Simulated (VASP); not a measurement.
A run of VASP 6.6.1 is set up as follows.

File INCAR:

```
PREC = Accurate ; ENCUT = 500
EDIFF = 1E-6 ; ISMEAR = 0
SIGMA = 0.1 ; LREAL = F
LASPH = T ; NELM = 120
ALGO = Normal ; ISIF = 2
LWAVE = F ; LCHARG = T
GGA = CA ; LELF = T
LVHAR = T ; NBANDS = 36
GGA_COMPAT = F
```

File KPOINTS:

```
Automatic mesh
0
Gamma
  4 4 6
```

File POSCAR:

```
Ge
1.0
    4.1202055247      0.0000000000      0.0000000000
    0.0000000000      5.8268505576      0.0000000000
    0.0000000000      0.0000000000      3.8625888086
Ge
4
Direct
    0.0000000000      0.0000000000      0.0000000000
    0.5000000000      0.2500000000      0.0000000000
    0.5000000000      0.5000000000      0.5000042000
    0.0000000000      0.7500000000      0.5000042000
```

Potentials or basis: VASP PAW LDA potentials, release 64 (Ge_d).

Command:

```bash
$ cat potpaw_LDA.64/Ge_d/POTCAR > POTCAR
$ mpirun -np 1 vasp_std > vasp.out
```

Question: Estimate the pressure.

Answer: -2.1 GPa.

Question: Predict the band gap on the k mesh.

Answer: Zero (bands 28 and 29 overlap by 0.28 eV).

Forces in eV/Å, atoms in the order of the input:
```
Ge   0.000  0.494  0.000
Ge   0.000 -0.494  0.000
Ge   0.000  0.494  0.000
Ge   0.000 -0.494  0.000
```

Caveat: the k points lie up to 0.38 Å⁻¹ apart; semilocal functionals underestimate gaps, and a narrow one can read as zero.

The LDA single point behind this (4 atoms in its input) took 1.9 min on one MPI rank of virtual AMD Turin. The host was shared with other jobs.
